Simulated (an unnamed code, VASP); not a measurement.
## One calculation of TiCo2, two programs

File INCAR:

```
SYSTEM = TiCo2
PREC = Accurate ; ENCUT = 550
EDIFF = 1E-6 ; ISMEAR = -1
SIGMA = 0.15 ; LREAL = .False.
LASPH = .True. ; NELM = 300
ALGO = All ; ISIF = 2
LWAVE = .False. ; LCHARG = .False.
GGA = PS ; NBANDS = 39
GGA_COMPAT = .False. ; ISEARCH = 1
KPAR = 4
```

The input KPOINTS:

```
Automatic mesh
0
Gamma
  10 10 10
  0 0 0
```

File POSCAR:

```
TiCo2
1.0
    0.0000000000      3.3024336488      3.3024336488
    3.3024336488      0.0000000000      3.3024336488
    3.3024336488      3.3024336488      0.0000000000
Ti Co
2 4
Direct
    0.5000000000      0.5000000000      0.5000000000
    0.7500000000      0.7500000000      0.7500000000
    0.1250000000      0.1250000000      0.1250000000
    0.6250000000      0.1250000000      0.1250000000
    0.1250000000      0.1250000000      0.6250000000
    0.1250000000      0.6250000000      0.1250000000
```

Input for the unnamed code:

```yaml
crystal:
  lattice:
    - [0.0, 3.3024336488, 3.3024336488]
    - [3.3024336488, 0.0, 3.3024336488]
    - [3.3024336488, 3.3024336488, 0.0]
  atoms:
    - { symbol: Ti, position: [0.5, 0.5, 0.5] }
    - { symbol: Ti, position: [0.75, 0.75, 0.75] }
    - { symbol: Co, position: [0.125, 0.125, 0.125] }
    - { symbol: Co, position: [0.625, 0.125, 0.125] }
    - { symbol: Co, position: [0.125, 0.125, 0.625] }
    - { symbol: Co, position: [0.125, 0.625, 0.125] }
basis:
  ecutwfc: 420
kpoints:
  mp_grid: { grid: [10, 10, 10] }
hamiltonian:
  xc: pbesol
scf:
  occupations: { method: fermi_dirac, width: 0.15 }
output:
  forces: true
  stress: true
  eigenvalues: true
  write_density: true
  write_potential: true
  elf: true
  volumetric_format: npy
```

Alike in both runs: task single point; functional PBEsol; k mesh 10 × 10 × 10; occupations fermi-dirac, width 0.15 eV; no spin polarisation.

|  | VASP | unnamed code |
| --- | --- | --- |
| version | VASP 6.6.1 | unnamed code |
| potentials or method | VASP PAW PBE potentials, release 64 (Ti_sv, Co) | scalar-relativistic, plane waves, PAW |
| plane-wave cutoff (eV) | 550 | 420 |
| valence electrons in the cell | 60 | 92 |

|  | VASP | unnamed code | unnamed code less VASP |
| --- | --- | --- | --- |
| gap on the k mesh at the Fermi level (eV) | none | none | - |
| pressure (GPa) | -4.9 | -4.3 | +0.59 |

VASP's potentials were made for PBE, not for PBEsol. A gap of «none» marks a metal or a gap that the smearing closes. With one functional, cell and mesh, what is left measures potentials, basis and numerics. VASP's potentials hold 60 valence electrons a cell and the unnamed code's 92, so a difference there can come from the potentials and not from the codes.

Cost of the runs:

- unnamed code: 7.7 s of wall time on 2 threads of an Arm Neoverse V2, started by `dft run input.yaml --threads 2 --pin off --max-ram 6144MiB --backend cpu --events-out ev --progress --plain --runs-dir out`.

Each run was timed once on a host shared with other jobs, which can slow it. A time includes anything else that the run computed. The unnamed code was a development build. These times show the scale of the cost.
